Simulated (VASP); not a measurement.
Write the native input for VASP 6.6.1 that does the following.

| Item | Value |
| --- | --- |
| Task | single point |
| Functional | LDA |
| Potentials or basis | VASP PAW LDA potentials, release 64 (Hf_pv, N) |
| Cutoff | 600 eV |
| k mesh | 8 × 8 × 8 |
| Occupations | gaussian, width 0.1 eV |
| Spin | no spin polarisation |
| Dipole correction | no |
| Further INCAR settings | ALGO = Normal; EDIFF = 1e-06; NBANDS = 14 |

The structure of HfN lies in POSCAR:

```
HfN
1.0
    0.0000000000      2.2590000000      2.2590000000
    2.2590000000      0.0000000000      2.2590000000
    2.2590000000      2.2590000000      0.0000000000
Hf N
1 1
Direct
    0.0000000000      0.0000000000      0.0000000000
    0.5000000000      0.5000000000      0.5000000000
```

These files were run (other wordings do the same):

INCAR

```
SYSTEM = HfN
PREC = Accurate
ENCUT = 600
EDIFF = 1E-6
ISMEAR = 0
SIGMA = 0.1
LREAL = .False.
LASPH = .True.
NELM = 120
ALGO = Normal
ISIF = 2
LWAVE = .False.
LCHARG = .True.
LELF = .True.
LVHAR = .True.
NBANDS = 14
GGA_COMPAT = .False.
```

KPOINTS

```
Automatic mesh
0
Gamma
  8 8 8
  0 0 0
```

Potentials or basis: VASP PAW LDA potentials, release 64 (Hf_pv, N).

Launch:

```bash
$ cat potpaw_LDA.64/Hf_pv/POTCAR potpaw_LDA.64/N/POTCAR > POTCAR
$ mpirun -np 1 vasp_std > vasp.out
```

Results of the run:

The pressure is -10.4 GPa and the band gap on the k mesh is zero (an odd number of electrons rules out a gap without spin polarisation).

Caveat: the cell stands under tension; spin-orbit coupling is left out, which moves the levels of the heavy elements; an odd number of electrons without spin polarisation forces a metal; a magnetic or distorted state may lie lower.

Run time: 9.6 s on 1 thread of Intel Xeon 8481C, on a shared host, peak memory 0.15 GiB.
